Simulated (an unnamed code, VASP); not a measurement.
## One calculation of HfN, two programs

INCAR

```
PREC = Accurate
ENCUT = 520
EDIFF = 1E-7
ISMEAR = 0
SIGMA = 0.15
LREAL = False
LASPH = True
NELM = 80
ALGO = Normal
ISIF = 2
LWAVE = False
LCHARG = False
GGA = CA
NBANDS = 14
```

The input KPOINTS:

```
Automatic mesh
0
Gamma
  18 18 18
```

The input POSCAR:

```
HfN
1.0
    0.0000000000      2.1892961657      2.2339756793
    2.1892961657      0.0000000000      2.2339756793
    2.1892961657      2.1892961657      0.0000000000
Hf N
1 1
Direct
   -0.0015807754      0.0015807754      0.0015807754
    0.5201434601      0.4798565399      0.4798565399
```

Input for the unnamed code:

```yaml
crystal:
  lattice:
    - [0.0, 2.1892961657, 2.2339756793]
    - [2.1892961657, 0.0, 2.2339756793]
    - [2.1892961657, 2.1892961657, 0.0]
  atoms:
    - { symbol: Hf, position: [-0.0015807754, 0.0015807754, 0.0015807754] }
    - { symbol: "N", position: [0.5201434601, 0.4798565399, 0.4798565399] }
basis:
  ecutwfc: 520.0
kpoints:
  mp_grid: { grid: [18, 18, 18] }
hamiltonian:
  xc: lda
  pseudopotentials: { kind: paw, paw: { folder: soft_1 } }
scf:
  occupations: { method: gaussian, width: 0.15 }
output:
  forces: true
  stress: true
  eigenvalues: true
```

Change from the starting cell: mode 4 frozen in at -0.090 Å, equal normal strain along x and y -0.0200.

Alike in both runs: task single point; functional LDA; k mesh 18 × 18 × 18; occupations gaussian, width 0.15 eV; no spin polarisation.

|  | VASP | unnamed code |
| --- | --- | --- |
| version | VASP 6.6.1 | unnamed code |
| potentials or method | VASP PAW LDA potentials, release 64 (Hf_pv, N), cutoff 520 eV | scalar-relativistic, plane waves, PAW |
| valence electrons in the cell | 15 | 31 |

|  | VASP | unnamed code | unnamed code less VASP |
| --- | --- | --- | --- |
| gap on the k mesh at the Fermi level (eV) | none | none | - |
| pressure (GPa) | 14.1 | 15.2 | +1.04 |
| traceless stress, the component that is largest in VASP (GPa) | -10.28 | -10.19 | +0.084 |
| rms of the force components (eV/Å) | 0.889 | 0.876 | -0.0124 |

LDA's correlation is that of Perdew and Zunger in VASP and of Perdew and Wang (1992) in the unnamed code. Atom by atom the forces differ by 0.012 eV/Å (rms over components). A gap of «none» marks a metal or a gap that the smearing closes. VASP's potentials hold 15 valence electrons a cell and the unnamed code's 31, so a difference there can come from the potentials and not from the codes.

Neither program's run includes spin-orbit coupling.

Run times:

|  | unnamed code | VASP |
| --- | --- | --- |
| wall time | 93 s | not given |
| run on | 1 thread | 1 core |
| processor | Arm Neoverse N1 | Intel Xeon 6975P-C (Granite Rapids) |
| launch command | `dft run input.yaml --threads 1 --pin off --max-ram 2048MiB --backend cpu --events-out ev --progress --plain --runs-dir out` | `mpirun -np 1 vasp_std > vasp.out` |

Each run was timed once on a shared host, so it is rough. A run may also have computed things that aren't shown. The unnamed code was a development build.
